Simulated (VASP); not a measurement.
# Si8HC in VASP: a series of runs

The runs below take Si8HC through single point, with PBE.

All numbers are computed with VASP 6.6.1; they aren't measurements. Logs are shortened: lines on timing, memory, paths and dates and some standing lists are left out, and cuts for length are marked.

## (1) The cell of the first run

The cell holds a slab with vacuum, 10 atoms: a = 3.851 Å, b = 6.365 Å, c = 20.853 Å, α = 90.00°, β = 90.00°, γ = 90.00°.

## (2) Single point, PBE, collinear spin

INCAR reads:

```
PREC = Accurate
ENCUT = 520
EDIFF = 1E-6
ISMEAR = 0
SIGMA = 0.05
LREAL = F
LASPH = T
NELM = 150
ALGO = Normal
ISIF = 2
LWAVE = F
LCHARG = T
ISPIN = 2
MAGMOM = 0 0 0 0 0 0 0 0 1 0
LORBIT = 11
LDIPOL = T
IDIPOL = 3
DIPOL = 0.5 0.5 0.325
GGA = PE
LELF = T
LVHAR = T
LVACPOTAV = T
NBANDS = 34
```

KPOINTS reads:

```
Automatic mesh
0
Gamma
  7 4 1
```

POSCAR reads:

```
Si8HC
1.0
    3.8510822046      0.0000000000      0.0000000000
    0.0000000000      6.3646810974      0.0000000000
    0.0000000000      0.0000000000     20.8525435355
Si C H
8 1 1
Direct
    0.0000000000      0.9370679271      0.1918231219
    0.0000000000      0.5629320729      0.1918231219
    0.5000000000      0.4370679271      0.2451361229
    0.5000000000      0.0629320729      0.2451361229
    0.5000000000      0.9333044700      0.3524323327
    0.5000000000      0.5666955300      0.3524323327
    0.0000000000      0.4259907568      0.3957571661
    0.0000000000      0.0740092432      0.3957571661
    0.1666666667      0.7593240901      0.4148035808
    0.1666666667      0.7593240901      0.4678349780
```

Potentials or basis: VASP PAW PBE potentials, release 64 (Si, C, H).

Command:

```
$ cat potpaw_PBE.64/Si/POTCAR potpaw_PBE.64/C/POTCAR potpaw_PBE.64/H/POTCAR > POTCAR
$ mpirun -np 1 vasp_std > vasp.out
```

OUTCAR:

```text
PREC = Accurate
   ENCUT = 520
   EDIFF = 1E-6
   ISMEAR = 0
   LREAL = F
   LASPH = T
   NELM = 150
   ISIF = 2
   ISPIN = 2
   LORBIT = 11
   GGA = PE

 ion  position               nearest neighbor table
   1  0.000  0.937  0.192-   4 2.36   4 2.36   2 2.38
   2  0.000  0.563  0.192-   3 2.36   3 2.36   1 2.38
   3  0.500  0.437  0.245-   2 2.36   2 2.36   4 2.38   6 2.38
   4  0.500  0.063  0.245-   1 2.36   1 2.36   3 2.38   5 2.38
   5  0.500  0.933  0.352-   9 2.14   8 2.31   8 2.31   6 2.33   4 2.38
   6  0.500  0.567  0.352-   9 2.20   7 2.31   7 2.31   5 2.33   3 2.38
   7  0.000  0.426  0.396-   8 2.24   9 2.25   6 2.31   6 2.31
   8  0.000  0.074  0.396-   9 2.14   7 2.24   5 2.31   5 2.31
   9  0.167  0.759  0.415-  10 1.11   5 2.14   8 2.14   6 2.20   7 2.25
  10  0.167  0.759  0.468-   9 1.11

  LATTYP: Found a simple orthorhombic cell.
 ALAT       =     3.8510822046
 B/A-ratio  =     1.6526993607
 C/A-ratio  =     5.4147230383

  Lattice vectors:

 A1 = (   3.8510822046,   0.0000000000,   0.0000000000)
 A2 = (   0.0000000000,   6.3646810974,   0.0000000000)
 A3 = (   0.0000000000,   0.0000000000,  20.8525435355)

Analysis of symmetry for initial positions (statically):
=====================================================================
 Subroutine PRICEL returns:
 Original cell was already a primitive cell.

 Routine SETGRP: Setting up the symmetry group for a
 simple orthorhombic supercell.

 Subroutine GETGRP returns: Found  1 space group operations
 (whereof  1 operations were pure point group operations)
 out of a pool of  8 trial point group operations.

The static configuration has the point symmetry C_1 .

Analysis of symmetry for dynamics (positions and initial velocities):
=====================================================================
 Subroutine PRICEL returns:
 Original cell was already a primitive cell.

 Routine SETGRP: Setting up the symmetry group for a
 simple orthorhombic supercell.

 Subroutine GETGRP returns: Found  1 space group operations
 (whereof  1 operations were pure point group operations)
 out of a pool of  8 trial point group operations.

The dynamic configuration has the point symmetry C_1 .

Analysis of structural, dynamic, and magnetic symmetry:
=====================================================================
 Subroutine PRICEL returns:
 Original cell was already a primitive cell.

 Routine SETGRP: Setting up the symmetry group for a
 simple orthorhombic supercell.

 Subroutine GETGRP returns: Found  1 space group operations
 (whereof  1 operations were pure point group operations)
 out of a pool of  8 trial point group operations.

The overall configuration has the point symmetry C_1 .

 Subroutine INISYM returns: Found  1 space group operations
 (whereof  1 operations are pure point group operations),
 and found     1 'primitive' translations

----------------------------------------------------------------------------------------

                                     Primitive cell

  volume of cell :     511.1148

  direct lattice vectors                    reciprocal lattice vectors
     3.851082205  0.000000000  0.000000000     0.259667269  0.000000000  0.000000000
     0.000000000  6.364681097  0.000000000     0.000000000  0.157117063  0.000000000
     0.000000000  0.000000000 20.852543536     0.000000000  0.000000000  0.047955780

  length of vectors
     3.851082205  6.364681097 20.852543536     0.259667269  0.157117063  0.047955780

  position of ions in fractional coordinates (direct lattice)
     0.000000000  0.937067927  0.191823122
     0.000000000  0.562932073  0.191823122
     0.500000000  0.437067927  0.245136123
     0.500000000  0.062932073  0.245136123
     0.500000000  0.933304470  0.352432333
     0.500000000  0.566695530  0.352432333
     0.000000000  0.425990757  0.395757166
     0.000000000  0.074009243  0.395757166
     0.166666667  0.759324090  0.414803581
     0.166666667  0.759324090  0.467834978

  ion indices of the primitive-cell ions
[... 66 lines left out ...]
   ICHARG =      2    charge: 1-file 2-atom 10-const
   ISPIN  =      2    spin polarized calculation?
   LNONCOLLINEAR =      F non collinear calculations
   LSORBIT =      F    spin-orbit coupling
   LASPH  =      T    aspherical Exc in radial PAW
   ENCUT  =  520.0 eV  38.22 Ry    6.18 a.u.   7.16 11.83 38.77*2*pi/ulx,y,z
   NELM   =    150;   NELMIN=  2; NELMDL= -5     # of ELM steps
   EDIFF  = 0.1E-05   stopping-criterion for ELM
   LREAL  =      F    real-space projection
   EDIFFG = 0.1E-04   stopping-criterion for IOM
   NSW    =      0    number of steps for IOM
   IBRION =     -1    ionic relax: 0-MD 1-quasi-New 2-CG
   NFREE  =      0    steps in history (QN), initial steepest desc. (CG)
   ISIF   =      2    stress and relaxation
   ISYM   =      2    0-nonsym 1-usesym 2-fastsym
   POTIM  = 0.5000    time-step for ionic-motion
   TEBEG  =    0.0;   TEEND  =   0.0 temperature during run
   PSTRESS=    0.0 pullay stress
   NELECT =      37.0000    total number of electrons
   NUPDOWN=      -1.0000    fix difference up-down
   EMIN   =  10.00;   EMAX   =-10.00  energy-range for DOS
   EFERMI =   0.00;   METHOD = LEGACY
   ISMEAR =     0;   SIGMA  =   0.05  broadening in eV -4-tet -1-fermi 0-gaus
   EFERMI_NEDOS =   21; number of points for ismear=-14 and -15
   IALGO  =     38    algorithm
   IMIX   =      4    mixing-type and parameters
     AMIX     =   0.40;   BMIX     =  1.00
     AMIX_MAG =   1.60;   BMIX_MAG =  1.00
  volume/ion in A,a.u.               =      51.11       344.92
  Fermi-wavevector in a.u.,A,eV,Ry     =   0.682290  1.289342  6.333786  0.465520
  Thomas-Fermi vector in A             =   1.761321
   LORBIT       =     11    0 simple, 1 ext, 2 COOP (PROOUT), +10 PAW based schemes
   GGA     = PE    functional components
   LHFCALC =     F    Hartree Fock is set to
   AEXX    =    0.0000 exact exchange contribution
   IVDW    =     0    specifies the selected vdW correction
   LEPSILON=     F    determine dielectric tensor
   LRPA    =     F    only Hartree local field effects (RPA)
 spin polarized calculation
 Gauss-broadening in eV      SIGMA  =   0.05
  energy-cutoff  :      520.00
  volume of cell :      511.11
 maximum number of plane-waves:     13822
 NGX is ok and might be reduce to    30

 dipolmoment           0.000000      0.000000      0.022003 electrons x Angstroem

 number of electron      37.0000001 magnetization       0.2764480

 dipolmoment           0.000000      0.000000     -0.112020 electrons x Angstroem

 Free energy of the ion-electron system (eV)
  ---------------------------------------------------
  ext. energy  EPLUGINS =         0.00000000
  ---------------------------------------------------
  free energy    TOTEN  =       -48.95077248 eV

  energy without entropy =      -48.94282587  energy(sigma->0) =      -48.94679917

 E-fermi :  -0.9456     XC(G=0):  -3.8919

 val. band max:       -0.9528228024   @ k =   0.2857  -0.2500   0.0000
 cond. band min:      -0.9335923263   @ k =   0.4286   0.5000   0.0000
 fundamental gap:      0.0192304761
 Fermi energy:        -0.9456493301

 spin component 1

 k-point     1 :       0.0000    0.0000    0.0000
  band No.  band energies     occupation
      1     -14.6053      1.00000
      2     -11.9591      1.00000
      3     -10.8429      1.00000
      4     -10.5461      1.00000
      5      -9.2371      1.00000
      6      -9.0025      1.00000
[... 484 lines left out ...]
     29       3.6256      0.00000
     30       4.1424      0.00000
 Fermi energy:        -0.9456493301

 spin component 2

 k-point     1 :       0.0000    0.0000    0.0000
  band No.  band energies     occupation
      1     -14.5894      1.00000
      2     -11.9294      1.00000
      3     -10.8270      1.00000
      4     -10.5280      1.00000
      5      -9.2066      1.00000
      6      -8.9875      1.00000
[... 484 lines left out ...]
     29       3.6736      0.00000
     30       4.1661      0.00000
 [bands above 30 left out]

------------------------ aborting loop because EDIFF is reached ----------------------------------------

  FORCE on cell =-STRESS in cart. coord.  units (eV):
  Direction    XX          YY          ZZ          XY          YZ          ZX
  --------------------------------------------------------------------------------------
  -------------------------------------------------------------------------------------
  Total        2.8083556     -4.2417515      1.2416847     -0.1172717      0.1464195      2.7451734
  in kB        8.8032737    -13.2964997      3.8922743     -0.3676084      0.4589771      8.6052182
  external PRESSURE =      -0.2003172 kB  Pullay stress =       0.0000000 kB

 VOLUME and BASIS-vectors are now :
 -----------------------------------------------------------------------------
  energy-cutoff  :      520.00
  volume of cell :      511.11
      direct lattice vectors                 reciprocal lattice vectors
     3.851082205  0.000000000  0.000000000     0.259667269  0.000000000  0.000000000
     0.000000000  6.364681097  0.000000000     0.000000000  0.157117063  0.000000000
     0.000000000  0.000000000 20.852543536     0.000000000  0.000000000  0.047955780

 POSITION                                       TOTAL-FORCE (eV/Angst)
 -----------------------------------------------------------------------------------
      0.00000      5.96414      4.00000        -0.057521     -0.363790      0.462066
      0.00000      3.58288      4.00000        -0.036730      0.358682      0.519377
      1.92554      2.78180      5.11171        -0.138162      0.326160     -0.924399
      1.92554      0.40054      5.11171        -0.167431     -0.343793     -0.934899
      1.92554      5.94019      7.34911        -0.069653      0.119908      0.255643
      1.92554      3.60684      7.34911        -0.167868     -0.202127      0.200717
      0.00000      2.71130      8.25254         0.210957      1.965531      0.215448
      0.00000      0.47105      8.25254         0.023852     -2.024660      0.194421
      0.64185      4.83286      8.64971        -0.510517      0.227578     -0.002251
      0.64185      4.83286      9.75555         0.913072     -0.063489      0.013877
 -----------------------------------------------------------------------------------
    total drift:                                0.000074     -0.000026      0.000052

  FREE ENERGIE OF THE ION-ELECTRON SYSTEM (eV)
  ---------------------------------------------------
  free  energy   TOTEN  =       -48.9507724771 eV

  energy  without entropy=      -48.9428258708  energy(sigma->0) =      -48.94679917

 vacuum level on the upper side and lower side of the slab         3.024         3.852

 total charge

# of ion       s       p       d       tot
------------------------------------------
    1        0.796   0.834   0.000   1.630
    2        0.796   0.834   0.000   1.630
    3        0.772   0.878   0.000   1.650
    4        0.773   0.874   0.000   1.647
    5        0.763   0.902   0.000   1.666
    6        0.767   0.893   0.000   1.660
    7        0.789   0.875   0.000   1.664
    8        0.783   0.888   0.000   1.671
    9        0.883   1.456   0.000   2.339
   10        0.606   0.048   0.000   0.654
--------------------------------------------------
tot          7.728   8.483   0.000  16.211

 magnetization (x)

# of ion       s       p       d       tot
------------------------------------------
    1        0.006   0.018   0.000   0.024
    2        0.007   0.023   0.000   0.030
    3        0.002   0.007   0.000   0.009
    4        0.002   0.007   0.000   0.009
    5        0.001   0.002   0.000   0.003
    6        0.001   0.003   0.000   0.004
    7        0.002   0.006   0.000   0.008
    8        0.002   0.003   0.000   0.005
    9        0.002   0.008   0.000   0.010
   10       -0.000   0.000   0.000  -0.000
--------------------------------------------------
tot          0.025   0.077   0.000   0.103
```

It took 21 min on 1 thread of AMD EPYC (Zen 3), shared host; peak memory 0.89 GiB.

What came out:

```
Free energy                                           : -48.9508 eV
Largest force                                         : 2.034 eV/Å
Net moment                                            : 0.28 μB per cell
Site moments                                          : Si +0.02, +0.03, +0.01, +0.00 (each value once); C +0.01; H -0.00 μB
Valence electrons inside the program's atomic spheres : Si 1.63, 1.65, 1.67, 1.66 (each value once); C 2.34; H 0.65
```

Forces on the atoms (eV/Å):
```
Si  -0.058 -0.364  0.462
Si  -0.037  0.359  0.519
Si  -0.138  0.326 -0.924
Si  -0.167 -0.344 -0.935
Si  -0.070  0.120  0.256
Si  -0.168 -0.202  0.201
Si   0.211  1.966  0.215
Si   0.024 -2.025  0.194
C   -0.511  0.228 -0.002
H    0.913 -0.063  0.014
```

Levels at points of the mesh, in eV from the Fermi level:
Spin up:
| k point | band 17 | band 18 | band 19 | band 20 | band 21 | band 22 |
| --- | --- | --- | --- | --- | --- | --- |
| (0.00, 0.00, 0.00) | -0.77 | -0.50 | -0.30 | 0.80 | 0.99 | 1.46 |
| (0.00, 0.50, 0.00) | -1.27 | -0.79 | 0.33 | 0.50 | 1.13 | 1.31 |
Spin down:
```csv
k point,band 16,band 17,band 18,band 19,band 20,band 21
"(0.00, 0.00, 0.00)",-0.83,-0.72,-0.47,-0.26,0.84,1.02
"(0.00, 0.50, 0.00)",-1.29,-1.24,-0.70,0.38,0.54,1.21
```

## (3) Single point, PBE, collinear spin

INCAR reads:

```
SYSTEM = Si8HC
PREC = Accurate ; ENCUT = 520
EDIFF = 1E-6 ; ISMEAR = 0
SIGMA = 0.05 ; LREAL = .FALSE.
LASPH = .TRUE. ; NELM = 150
ALGO = Normal ; ISIF = 2
LWAVE = .FALSE. ; LCHARG = .TRUE.
ISPIN = 2 ; MAGMOM = 0 0 0 0 0 0 0 0 1 0
LORBIT = 11 ; LDIPOL = .TRUE.
IDIPOL = 3 ; DIPOL = 0.5 0.5 0.336
GGA = PE ; LELF = .TRUE.
LVHAR = .TRUE. ; LVACPOTAV = .TRUE.
NBANDS = 34
```

KPOINTS reads:

```
Automatic mesh
0
G
  7 4 1
  0 0 0
```

POSCAR: that of step 2 with these lines changed.

```diff
@@ -16,3 +16,3 @@
     0.0000000000      0.0740092432      0.3957571661
-    0.1666666667      0.7593240901      0.4148035808
-    0.1666666667      0.7593240901      0.4678349780
+    0.0000000000      0.9259907568      0.4694830742
+    0.0000000000      0.9259907568      0.5217818075
```

Potentials or basis: VASP PAW PBE potentials, release 64 (Si, C, H).

Command:

```
$ cat potpaw_PBE.64/Si/POTCAR potpaw_PBE.64/C/POTCAR potpaw_PBE.64/H/POTCAR > POTCAR
$ mpirun -np 1 vasp_std > vasp.out
```

Run time: 29 min. Hardware: 1 thread of Intel Xeon (Emerald Rapids), shared host; peak memory 0.87 GiB.

Results (log left out):

| Item | Value |
| --- | --- |
| Free energy | -48.9855 eV |
| Largest force | 1.560 eV/Å |
| Net moment | 1.20 μB per cell |
| Site moments | Si -0.08, +0.10, -0.01, +0.01, +0.02, -0.07, -0.02 (each value once); C +0.67; H -0.00 μB |
| Valence electrons inside the program's atomic spheres | Si 1.63, 1.65, 1.66, 1.70, 1.68, 1.69, 1.73 (each value once); C 2.34; H 0.67 |

Forces in eV/Å, atoms in the order of the input:
```
Si   0.000 -0.576  0.534
Si   0.000  0.581  0.468
Si   0.000  0.019 -0.678
Si   0.000 -0.101 -0.498
Si   0.000 -0.141 -1.138
Si   0.000 -0.098 -0.071
Si   0.000  1.312  0.307
Si   0.000 -1.155  1.048
C    0.000  0.269  0.010
H    0.000 -0.110  0.018
```

Levels at points of the mesh, in eV from the Fermi level:
Spin up:
```
           k point  band 16  band 17  band 18  band 19  band 20  band 21  band 22  band 23
(0.00, 0.00, 0.00)    -0.76    -0.52    -0.41     0.27     0.31     0.88     1.64     1.69
(0.00, 0.50, 0.00)    -1.26    -1.08    -0.76     0.02     0.14     0.87     1.40     1.90
```
Spin down:
| k point | band 14 | band 15 | band 16 | band 17 | band 18 | band 19 | band 20 | band 21 | band 22 | band 23 |
| --- | --- | --- | --- | --- | --- | --- | --- | --- | --- | --- |
| (0.00, 0.00, 0.00) | -1.25 | -1.16 | -0.79 | -0.21 | 0.08 | 0.38 | 1.04 | 1.68 | 1.71 | 1.74 |
| (0.00, 0.50, 0.00) | -2.07 | -1.19 | -1.17 | -1.05 | -0.17 | 0.31 | 1.05 | 1.37 | 1.71 | 1.87 |
